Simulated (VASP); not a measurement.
# BaBCl3 (Pm-3m) in VASP: a series of runs

The runs below take BaBCl3 through single point, with PBE.

Everything below comes from runs of VASP 6.6.1. Logs are shortened: lines on timing, memory, paths and dates and some standing lists are left out, and cuts for length are marked.

**1. The cell of the first run**

It takes space group Pm-3m (No. 221, cubic). Conventional cell: a = 4.896 Å, b = 4.896 Å, c = 4.896 Å, α = 90.00°, β = 90.00°, γ = 90.00°. Ba (site symmetry m-3m) has 12 Cl at 3.46 Å and 8 B at 4.24 Å within 4.6 Å. Within 3.2 Å of B (site symmetry m-3m) lie 6 Cl at 2.45 Å. Within 3.2 Å of Cl (site symmetry 4/mmm) lie 2 B at 2.45 Å.

The cell was generated, and may not be a known phase.

**2. Single point, PBE**

The input, INCAR:

```
SYSTEM = BaBCl3
  ALGO = Normal
  EDIFF = 1E-6
  ENCUT = 500
  GGA = PE
  GGA_COMPAT = .False.
  ISIF = 2
  ISMEAR = 0
  LASPH = .True.
  LCHARG = .True.
  LELF = .True.
  LREAL = .False.
  LVHAR = .True.
  LWAVE = .False.
  NBANDS = 25
  NELM = 120
  PREC = Accurate
  SIGMA = 0.1
```

The input, KPOINTS:

```
k-points
0
Gamma
  8 8 8
  0 0 0
```

The input, POSCAR:

```
BaBCl3
1.0
    4.8957237013      0.0000000000      0.0000000000
    0.0000000000      4.8957237013      0.0000000000
    0.0000000000      0.0000000000      4.8957237013
Ba B Cl
1 1 3
Direct
    0.5000000000      0.5000000000      0.5000000000
    0.0000000000      0.0000000000      0.0000000000
    0.5000000000      0.0000000000      0.0000000000
    0.0000000000      0.0000000000      0.5000000000
    0.0000000000      0.5000000000      0.0000000000
```

Potentials or basis: VASP PAW PBE potentials, release 64 (Ba_sv, B, Cl).

Run with:

```
cat potpaw_PBE.64/Ba_sv/POTCAR potpaw_PBE.64/B/POTCAR potpaw_PBE.64/Cl/POTCAR > POTCAR
mpirun -np 1 vasp_std > vasp.out
```

OUTCAR:

```text
SYSTEM = BaBCl3
   EDIFF = 1E-6
   ENCUT = 500
   GGA = PE
   ISIF = 2
   ISMEAR = 0
   LASPH = .True.
   LREAL = .False.
   NELM = 120
   PREC = Accurate

 ion  position               nearest neighbor table
   1  0.500  0.500  0.500-   3 3.46   4 3.46   5 3.46   3 3.46   5 3.46   3 3.46   4 3.46   3 3.46
                             4 3.46   5 3.46   5 3.46   4 3.46
   2  0.000  0.000  0.000-
   3  0.500  0.000  0.000-   1 3.46   1 3.46   1 3.46   1 3.46
   4  0.000  0.000  0.500-   1 3.46   1 3.46   1 3.46   1 3.46
   5  0.000  0.500  0.000-   1 3.46   1 3.46   1 3.46   1 3.46

  LATTYP: Found a simple cubic cell.
 ALAT       =     4.8957237013

  Lattice vectors:

 A1 = (   4.8957237013,   0.0000000000,   0.0000000000)
 A2 = (   0.0000000000,   4.8957237013,   0.0000000000)
 A3 = (   0.0000000000,   0.0000000000,   4.8957237013)

Analysis of symmetry for initial positions (statically):
=====================================================================
 Subroutine PRICEL returns:
 Original cell was already a primitive cell.

 Routine SETGRP: Setting up the symmetry group for a
 simple cubic supercell.

 Subroutine GETGRP returns: Found 48 space group operations
 (whereof 48 operations were pure point group operations)
 out of a pool of 48 trial point group operations.

The static configuration has the point symmetry O_h .

Analysis of symmetry for dynamics (positions and initial velocities):
=====================================================================
 Subroutine PRICEL returns:
 Original cell was already a primitive cell.

 Routine SETGRP: Setting up the symmetry group for a
 simple cubic supercell.

 Subroutine GETGRP returns: Found 48 space group operations
 (whereof 48 operations were pure point group operations)
 out of a pool of 48 trial point group operations.

The dynamic configuration has the point symmetry O_h .

 Subroutine INISYM returns: Found 48 space group operations
 (whereof 48 operations are pure point group operations),
 and found     1 'primitive' translations

----------------------------------------------------------------------------------------

                                     Primitive cell

  volume of cell :     117.3412

  direct lattice vectors                    reciprocal lattice vectors
     4.895723701  0.000000000  0.000000000     0.204259893  0.000000000  0.000000000
     0.000000000  4.895723701  0.000000000     0.000000000  0.204259893  0.000000000
     0.000000000  0.000000000  4.895723701     0.000000000  0.000000000  0.204259893

  length of vectors
     4.895723701  4.895723701  4.895723701     0.204259893  0.204259893  0.204259893

  position of ions in fractional coordinates (direct lattice)
     0.500000000  0.500000000  0.500000000
     0.000000000  0.000000000  0.000000000
     0.500000000  0.000000000  0.000000000
     0.000000000  0.000000000  0.500000000
     0.000000000  0.500000000  0.000000000

  ion indices of the primitive-cell ions
   primitive index   ion index
                 1           1
                 2           2
                 3           3
                 4           4
                 5           5

----------------------------------------------------------------------------------------

 KPOINTS: k-points

Automatic generation of k-mesh.
 Grid dimensions read from file:
 generate k-points for:    8    8    8

 Generating k-lattice:

  Cartesian coordinates                     Fractional coordinates (reciprocal lattice)
     0.025532487  0.000000000  0.000000000     0.125000000  0.000000000  0.000000000
     0.000000000  0.025532487  0.000000000     0.000000000  0.125000000  0.000000000
     0.000000000  0.000000000  0.025532487     0.000000000  0.000000000  0.125000000

  Length of vectors
     0.025532487  0.025532487  0.025532487

  Shift w.r.t. Gamma in fractional coordinates (k-lattice)
     0.000000000  0.000000000  0.000000000

 Subroutine IBZKPT returns following result:
 ===========================================

 Found     35 irreducible k-points:

 Following reciprocal coordinates:
            Coordinates               Weight
  0.000000  0.000000  0.000000      1.000000
  0.125000  0.000000  0.000000      6.000000
  0.250000  0.000000  0.000000      6.000000
  0.375000  0.000000  0.000000      6.000000
  0.500000  0.000000  0.000000      3.000000
  0.125000  0.125000  0.000000     12.000000
[... 16 lines left out ...]
  0.375000  0.375000  0.125000     24.000000
  0.500000  0.375000  0.125000     24.000000
 [... further k-points ...]
   k-points           NKPTS =     35   k-points in BZ     NKDIM =     35   number of bands    NBANDS=     25
   number of dos      NEDOS =    301   number of ions     NIONS =      5
   total plane-waves  NPLWV =  46656
   dimension x,y,z NGX =    36 NGY =   36 NGZ =   36
   dimension x,y,z NGXF=    72 NGYF=   72 NGZF=   72
   ions per type =               1   1   3
   NGX,Y,Z   is equivalent  to a cutoff of  12.22, 12.22, 12.22 a.u.
   NGXF,Y,Z  is equivalent  to a cutoff of  24.45, 24.45, 24.45 a.u.
 SYSTEM =  BaBCl3
   PREC   = accura    normal or accurate (medium, high low for compatibility)
   ISTART =      0    job   : 0-new  1-cont  2-samecut
   ICHARG =      2    charge: 1-file 2-atom 10-const
   ISPIN  =      1    spin polarized calculation?
   LNONCOLLINEAR =      F non collinear calculations
   LSORBIT =      F    spin-orbit coupling
   LASPH  =      T    aspherical Exc in radial PAW
   ENCUT  =  500.0 eV  36.75 Ry    6.06 a.u.   8.93  8.93  8.93*2*pi/ulx,y,z
   NELM   =    120;   NELMIN=  2; NELMDL= -5     # of ELM steps
   EDIFF  = 0.1E-05   stopping-criterion for ELM
   LREAL  =      F    real-space projection
   EDIFFG = 0.1E-04   stopping-criterion for IOM
   NSW    =      0    number of steps for IOM
   IBRION =     -1    ionic relax: 0-MD 1-quasi-New 2-CG
   NFREE  =      0    steps in history (QN), initial steepest desc. (CG)
   ISIF   =      2    stress and relaxation
   ISYM   =      2    0-nonsym 1-usesym 2-fastsym
   POTIM  = 0.5000    time-step for ionic-motion
   TEBEG  =    0.0;   TEEND  =   0.0 temperature during run
   PSTRESS=    0.0 pullay stress
   NELECT =      34.0000    total number of electrons
   NUPDOWN=      -1.0000    fix difference up-down
   EMIN   =  10.00;   EMAX   =-10.00  energy-range for DOS
   EFERMI =   0.00;   METHOD = LEGACY
   ISMEAR =     0;   SIGMA  =   0.10  broadening in eV -4-tet -1-fermi 0-gaus
   EFERMI_NEDOS =   21; number of points for ismear=-14 and -15
   IALGO  =     38    algorithm
   IMIX   =      4    mixing-type and parameters
     AMIX     =   0.40;   BMIX     =  1.00
     AMIX_MAG =   1.60;   BMIX_MAG =  1.00
  volume/ion in A,a.u.               =      23.47       158.37
  Fermi-wavevector in a.u.,A,eV,Ry     =   1.083305  2.047150 15.967125  1.173551
  Thomas-Fermi vector in A             =   2.219368
   LORBIT       =      0    0 simple, 1 ext, 2 COOP (PROOUT), +10 PAW based schemes
   GGA     = PE    functional components
   LHFCALC =     F    Hartree Fock is set to
   AEXX    =    0.0000 exact exchange contribution
   IVDW    =     0    specifies the selected vdW correction
   LEPSILON=     F    determine dielectric tensor
   LRPA    =     F    only Hartree local field effects (RPA)
 non-spin polarized calculation
 Gauss-broadening in eV      SIGMA  =   0.10
  energy-cutoff  :      500.00
  volume of cell :      117.34
 maximum number of plane-waves:      3016
 NGX is ok and might be reduce to    36
   NGX = 17   NGY = 17   NGZ = 17

 number of electron      34.0000014 magnetization

 Free energy of the ion-electron system (eV)
  ---------------------------------------------------
  ext. energy  EPLUGINS =         0.00000000
  ---------------------------------------------------
  free energy    TOTEN  =       -18.35904651 eV

  energy without entropy =      -18.35831834  energy(sigma->0) =      -18.35868242

 E-fermi :   5.2229     XC(G=0):  -9.0840

 val. band max:        5.1120586306   @ k =   0.5000   0.5000   0.3750
 cond. band min:       5.2542270973   @ k =   0.5000   0.5000   0.5000
 fundamental gap:      0.1421684667
 Fermi energy:         5.2228816129

 k-point     1 :       0.0000    0.0000    0.0000
  band No.  band energies     occupation
      1     -25.0049      2.00000
      2     -12.6615      2.00000
      3     -11.5816      2.00000
      4     -11.5816      2.00000
      5     -10.1089      2.00000
      6     -10.1089      2.00000
[... 17 lines left out ...]
     24       9.6448      0.00000
     25       9.6448      0.00000

 k-point     2 :       0.1250    0.0000    0.0000
  band No.  band energies     occupation
      1     -25.0042      2.00000
      2     -12.6450      2.00000
      3     -11.6380      2.00000
      4     -11.5792      2.00000
      5     -10.1056      2.00000
      6     -10.1056      2.00000
[... 17 lines left out ...]
     24       9.1706      0.00000
     25       9.5881      0.00000

 k-point     3 :       0.2500    0.0000    0.0000
  band No.  band energies     occupation
      1     -25.0024      2.00000
      2     -12.6003      2.00000
      3     -11.7690      2.00000
      4     -11.5734      2.00000
      5     -10.0975      2.00000
      6     -10.0975      2.00000
[... 17 lines left out ...]
     24       8.0792      0.00000
     25       9.4809      0.00000

 k-point     4 :       0.3750    0.0000    0.0000
  band No.  band energies     occupation
      1     -25.0005      2.00000
      2     -12.5450      2.00000
      3     -11.8998      2.00000
      4     -11.5676      2.00000
      5     -10.0894      2.00000
      6     -10.0894      2.00000
[... 17 lines left out ...]
     24       8.0634      0.00000
     25       9.4013      0.00000

 k-point     5 :       0.5000    0.0000    0.0000
  band No.  band energies     occupation
      1     -24.9998      2.00000
      2     -12.5169      2.00000
      3     -11.9568      2.00000
      4     -11.5651      2.00000
      5     -10.0860      2.00000
      6     -10.0860      2.00000
[... 17 lines left out ...]
     24       8.7259      0.00000
     25       9.3746      0.00000

 k-point     6 :       0.1250    0.1250    0.0000
  band No.  band energies     occupation
      1     -25.0034      2.00000
      2     -12.6267      2.00000
      3     -11.6637      2.00000
      4     -11.6048      2.00000
      5     -10.1023      2.00000
      6     -10.0844      2.00000
[... 17 lines left out ...]
     24       9.0551      0.00000
     25       9.1978      0.00000
[... 393 lines left out ...]
 k-point    21 :       0.3750    0.2500    0.1250
  band No.  band energies     occupation
      1     -24.9975      2.00000
      2     -12.3976      2.00000
      3     -11.9428      2.00000
      4     -11.7082      2.00000
      5     -10.1028      2.00000
      6     -10.0385      2.00000
[... 17 lines left out ...]
     24       8.0691      0.00000
     25       8.8281      0.00000

 k-point    22 :       0.5000    0.2500    0.1250
  band No.  band energies     occupation
      1     -24.9968      2.00000
      2     -12.3443      2.00000
      3     -12.0095      2.00000
      4     -11.7061      2.00000
      5     -10.1092      2.00000
      6     -10.0281      2.00000
[... 17 lines left out ...]
     24       8.1192      0.00000
     25       8.8328      0.00000

 k-point    23 :       0.3750    0.3750    0.1250
  band No.  band energies     occupation
      1     -24.9959      2.00000
      2     -12.2779      2.00000
      3     -11.9861      2.00000
      4     -11.7996      2.00000
      5     -10.0976      2.00000
      6     -10.0364      2.00000
[... 17 lines left out ...]
     24       8.2844      0.00000
     25       8.7783      0.00000

 k-point    24 :       0.5000    0.3750    0.1250
  band No.  band energies     occupation
      1     -24.9952      2.00000
      2     -12.1940      2.00000
      3     -12.0354      2.00000
      4     -11.8401      2.00000
      5     -10.0973      2.00000
      6     -10.0261      2.00000
[... 17 lines left out ...]
     24       8.3339      0.00000
     25       8.7736      0.00000

 [... further k-points ...]

------------------------ aborting loop because EDIFF is reached ----------------------------------------

  FORCE on cell =-STRESS in cart. coord.  units (eV):
  Direction    XX          YY          ZZ          XY          YZ          ZX
  --------------------------------------------------------------------------------------
  -------------------------------------------------------------------------------------
  Total        0.1609573      0.1609573      0.1609573     -0.0000000      0.0000000     -0.0000000
  in kB        2.1977111      2.1977111      2.1977111     -0.0000000      0.0000000     -0.0000000
  external PRESSURE =       2.1977111 kB  Pullay stress =       0.0000000 kB

 VOLUME and BASIS-vectors are now :
 -----------------------------------------------------------------------------
  energy-cutoff  :      500.00
  volume of cell :      117.34
      direct lattice vectors                 reciprocal lattice vectors
     4.895723701  0.000000000  0.000000000     0.204259893  0.000000000  0.000000000
     0.000000000  4.895723701  0.000000000     0.000000000  0.204259893  0.000000000
     0.000000000  0.000000000  4.895723701     0.000000000  0.000000000  0.204259893

 POSITION                                       TOTAL-FORCE (eV/Angst)
 -----------------------------------------------------------------------------------
      2.44786      2.44786      2.44786         0.000000      0.000000      0.000000
      0.00000      0.00000      0.00000         0.000000      0.000000      0.000000
      2.44786      0.00000      0.00000         0.000000      0.000000      0.000000
      0.00000      0.00000      2.44786         0.000000      0.000000      0.000000
      0.00000      2.44786      0.00000         0.000000      0.000000      0.000000
 -----------------------------------------------------------------------------------
    total drift:                                0.000000      0.000000     -0.000000

  FREE ENERGIE OF THE ION-ELECTRON SYSTEM (eV)
  ---------------------------------------------------
  free  energy   TOTEN  =       -18.3590465133 eV

  energy  without entropy=      -18.3583183366  energy(sigma->0) =      -18.35868242
```

It took 61 s on 1 thread of Intel Xeon 8481C, shared host; peak memory 0.26 GiB.

What came out:

```
Free energy            : -18.3590 eV
Pressure               : 0.2 GPa
Band gap on the k mesh : zero (filled and empty bands touch)
```

Caveat: spin-orbit coupling is left out, which moves the levels of the heavy elements.

**3. Single point, PBE**

This run uses another cell than the first one, of 23.82 Å³/atom.

The input, INCAR:

```
SYSTEM = BaBCl3
PREC = Accurate
ENCUT = 500
EDIFF = 1E-6
ISMEAR = 0
SIGMA = 0.1
LREAL = .False.
LASPH = .True.
NELM = 120
ALGO = Normal
ISIF = 2
LWAVE = .False.
LCHARG = .False.
GGA = PE
NBANDS = 25
GGA_COMPAT = .False.
```

The input, KPOINTS:

```
regular mesh
0
Gamma
  4 4 4
  0 0 0
```

Edit POSCAR of step 2 so:

```diff
@@ -2,5 +2,5 @@
 1.0
-    4.8957237013      0.0000000000      0.0000000000
-    0.0000000000      4.8957237013      0.0000000000
-    0.0000000000      0.0000000000      4.8957237013
+    4.9199787396      0.0000000000      0.0000000000
+    0.0000000000      4.9199787396      0.0000000000
+    0.0000000000      0.0000000000      4.9199787396
 Ba B Cl
```

Potentials or basis: VASP PAW PBE potentials, release 64 (Ba_sv, B, Cl).

Run with:

```
cat potpaw_PBE.64/Ba_sv/POTCAR potpaw_PBE.64/B/POTCAR potpaw_PBE.64/Cl/POTCAR > POTCAR
mpirun -np 1 vasp_std > vasp.out
```

OUTCAR:

```text
SYSTEM = BaBCl3
   PREC = Accurate
   ENCUT = 500
   EDIFF = 1E-6
   ISMEAR = 0
   LREAL = .False.
   LASPH = .True.
   NELM = 120
   ISIF = 2
   GGA = PE

 ion  position               nearest neighbor table
   1  0.500  0.500  0.500-   3 3.48   4 3.48   5 3.48   3 3.48   5 3.48   3 3.48   4 3.48   3 3.48
                             4 3.48   5 3.48   5 3.48   4 3.48
   2  0.000  0.000  0.000-
   3  0.500  0.000  0.000-   1 3.48   1 3.48   1 3.48   1 3.48
[... 469 lines left out ...]
  --------------------------------------------------------------------------------------
  -------------------------------------------------------------------------------------
  Total        0.2019071      0.2019071      0.2019071     -0.0000000     -0.0000000     -0.0000000
  in kB        2.7162675      2.7162675      2.7162675     -0.0000000     -0.0000000     -0.0000000
  external PRESSURE =       2.7162675 kB  Pullay stress =       0.0000000 kB

 VOLUME and BASIS-vectors are now :
 -----------------------------------------------------------------------------
  energy-cutoff  :      500.00
  volume of cell :      119.09
      direct lattice vectors                 reciprocal lattice vectors
     4.919978740  0.000000000  0.000000000     0.203252911  0.000000000  0.000000000
     0.000000000  4.919978740  0.000000000     0.000000000  0.203252911  0.000000000
     0.000000000  0.000000000  4.919978740     0.000000000  0.000000000  0.203252911

 POSITION                                       TOTAL-FORCE (eV/Angst)
 -----------------------------------------------------------------------------------
      2.45999      2.45999      2.45999         0.000000      0.000000      0.000000
      0.00000      0.00000      0.00000         0.000000      0.000000      0.000000
      2.45999      0.00000      0.00000         0.000000      0.000000      0.000000
      0.00000      0.00000      2.45999         0.000000      0.000000      0.000000
      0.00000      2.45999      0.00000         0.000000      0.000000      0.000000
 -----------------------------------------------------------------------------------
    total drift:                                0.000000      0.000000     -0.000000

  FREE ENERGIE OF THE ION-ELECTRON SYSTEM (eV)
  ---------------------------------------------------
  free  energy   TOTEN  =       -18.2646939317 eV

  energy  without entropy=      -18.2622787750  energy(sigma->0) =      -18.26348635
```

OSZICAR:

```text
N       E                     dE             d eps       ncg     rms          rms(c)
DAV:   1     0.204612155458E+03    0.20461E+03   -0.15208E+04   500   0.117E+03
DAV:   2    -0.413548009620E+01   -0.20875E+03   -0.20124E+03   772   0.215E+02
DAV:   3    -0.182492495989E+02   -0.14114E+02   -0.14042E+02   670   0.610E+01
DAV:   4    -0.185046612771E+02   -0.25541E+00   -0.25520E+00   719   0.811E+00
DAV:   5    -0.185079288493E+02   -0.32676E-02   -0.32672E-02   653   0.746E-01    0.792E+00
DAV:   6    -0.182696217687E+02    0.23831E+00   -0.50076E-01   595   0.311E+00    0.479E+00
DAV:   7    -0.182579263117E+02    0.11695E-01   -0.20341E-01   676   0.217E+00    0.151E+00
DAV:   8    -0.182634321464E+02   -0.55058E-02   -0.26777E-02   650   0.989E-01    0.164E-01
DAV:   9    -0.182642019492E+02   -0.76980E-03   -0.19270E-03   657   0.249E-01    0.747E-02
DAV:  10    -0.182646535260E+02   -0.45158E-03   -0.56921E-04   582   0.149E-01    0.298E-02
DAV:  11    -0.182646902610E+02   -0.36735E-04   -0.50554E-05   700   0.396E-02    0.163E-02
DAV:  12    -0.182646939531E+02   -0.36921E-05   -0.12535E-05   621   0.184E-02    0.286E-03
DAV:  13    -0.182646939317E+02    0.21425E-07   -0.61198E-07   447   0.469E-03
   1 F= -.18264694E+02 E0= -.18263486E+02  d E =-.241516E-02
```

stdout:

```text
POSCAR found type information on POSCAR BaB Cl
 POSCAR found :  3 types and       5 ions
 scaLAPACK will be used
 LDA part: xc-table for (Slater+PW92), standard interpolation
 POSCAR, INCAR and KPOINTS ok, starting setup
 FFT: planning ... GRIDC
 FFT: planning ... GRID_SOFT
 FFT: planning ... GRID
 WAVECAR not read
 entering main loop
```

Run time: 30 s. Hardware: 1 thread of Intel Xeon 8481C, shared host; peak memory 0.21 GiB.

Results:

* Free energy: -18.2647 eV
* Pressure: 0.3 GPa
* Band gap on the k mesh: zero (filled and empty bands touch)

Caveat: spin-orbit coupling is left out, which moves the levels of the heavy elements.

The gap in the log of VASP goes by the Fermi energy; the results here count the filled bands.